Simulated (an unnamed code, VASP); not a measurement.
HCl: VASP beside the unnamed code

```
H Cl
1.0
     5.52272    0.00000    0.00000
    -2.76136    4.78281    0.00000
     0.00000    0.00000    4.45583
H Cl
3 3
Direct
  0.50000 0.00000 0.00000
  0.50000 0.50000 0.00000
  0.00000 0.50000 0.00000
  0.00000 0.00000 0.00000
  0.33333 0.66667 0.50000
  0.66667 0.33333 0.50000
```

Alike in both runs: task relaxation of cell and atoms; functional PBE; k mesh 6 × 6 × 4; occupations gaussian, width 0.1 eV; no spin polarisation.

```csv
,VASP,unnamed code
version,VASP 6.6.1,unnamed code
potentials or method,"VASP PAW PBE potentials, release 64 (H, Cl)","scalar-relativistic, plane waves, PAW"
plane-wave cutoff (eV),600,420
valence electrons in the cell,24,24
```

```tsv
	VASP	unnamed code	unnamed code less VASP
gap on the k mesh at the Fermi level, each at its own relaxed structure (eV)	none	none	-
relaxed volume (Å³/atom)	11.84	11.92	+0.086
relaxed length of the cell vector where the two differ most in proportion (Å)	5.410	5.430	+0.0201
```

A gap of «none» marks a metal or a gap that the smearing closes.

Noted on VASP's run: the volume moved by over 15 %.

Cost of the runs:

|  | VASP | unnamed code |
| --- | --- | --- |
| wall time | not given | 54 s |
| run on | 1 core | 1 thread |
| processor | Intel Xeon Platinum 8259CL (Skylake/Cascade Lake) | Arm Neoverse N1 |
| launch command | `mpirun -np 1 vasp_std > vasp.out` | `dft run input.yaml --threads 1 --pin off --max-ram 2560MiB --backend cpu --events-out ev --progress --plain --runs-dir out` |

Each run was timed once on a host shared with other jobs, which can slow it. The unnamed code's time covers its whole relaxation, of 12 steps. The unnamed code was a development build.
